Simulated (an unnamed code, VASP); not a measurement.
# One calculation of Rb4BaSe3, two programs

```xyz
16
Lattice="9.3296 -0.0010 -0.0067 -0.0012 9.3066 -0.0036 -4.6699 -4.6554 6.8049" Properties=species:S:1:pos:R:3 pbc="T T T"
Rb    3.2750    1.3927    2.0417
Rb   -1.3998    6.0303    4.7674
Rb    6.0526   -1.3870    2.0313
Rb    1.3761    3.2621    4.7595
Rb    1.3923    6.0378    2.0394
Rb    6.0488    1.3835    4.7639
Rb   -1.3931    3.2722    2.0278
Rb    3.2794   -1.3864    4.7572
Ba   -0.0001   -0.0032    0.0021
Ba   -0.0072   -0.0062    6.7938
Se    1.4928    3.1630   -0.0017
Se    3.1622    1.4906    6.7944
Se    4.6702    4.6363    3.3925
Se   -0.0020    0.0102    3.4003
Se    3.1674    7.8170    0.0065
Se    6.1589    1.4916   -0.0193
```

Change from the starting cell: cell x1, atoms moved at random (sigma 0.05 Å) and cell strained at random (1.5 %), then relaxed without symmetry.

Alike in both runs: functional PBE; k mesh 2 × 2 × 2; occupations gaussian, width 0.1 eV; no spin polarisation.

The unnamed code relaxed the structure, and its values are those at the end. VASP's run is a single point on that final structure, the one shown.

|  | VASP | unnamed code |
| --- | --- | --- |
| version | VASP 6.6.1 | unnamed code |
| potentials or method | VASP PAW PBE potentials, release 64 (Rb_sv, Ba_sv, Se) | scalar-relativistic, plane waves, PAW |
| plane-wave cutoff (eV) | 520 | 420 |
| valence electrons in the cell | 128 | 188 |

The unnamed code gave:

* gap on the k mesh at the Fermi level (eV): 1.78
* least direct gap on the mesh (eV): 1.78
* pressure (GPa): 0.0
* rms of the force components (eV/Å): 0.005

Task: What did VASP give for the same quantities?

Result: gap on the k mesh at the Fermi level (eV): 1.76; least direct gap on the mesh (eV): 1.76; pressure (GPa): 0.2; rms of the force components (eV/Å): 0.005.

VASP's potentials hold 128 valence electrons a cell and the unnamed code's 188, so a difference there can come from the potentials and not from the codes.

The k mesh is coarse, so the values compare programs but aren't converged. Spin-orbit coupling is off throughout.

Time and hardware:

|  | unnamed code | VASP |
| --- | --- | --- |
| wall time | 107 s | not given |
| run on | 1 thread | 1 core |
| processor | Intel Xeon Platinum 8488C (Sapphire Rapids) | Intel Xeon Platinum 8259CL (Skylake/Cascade Lake) |
| launch command | `dft run input.yaml --threads 1 --pin off --max-ram 2560MiB --backend cpu --events-out ev --progress --plain --runs-dir out` | `mpirun -np 1 vasp_std > vasp.out` |

Each run was timed once on a shared host, so it is rough. The unnamed code's time covers its whole relaxation, of 4 steps. The unnamed code was a development build. These times show the scale of the cost.
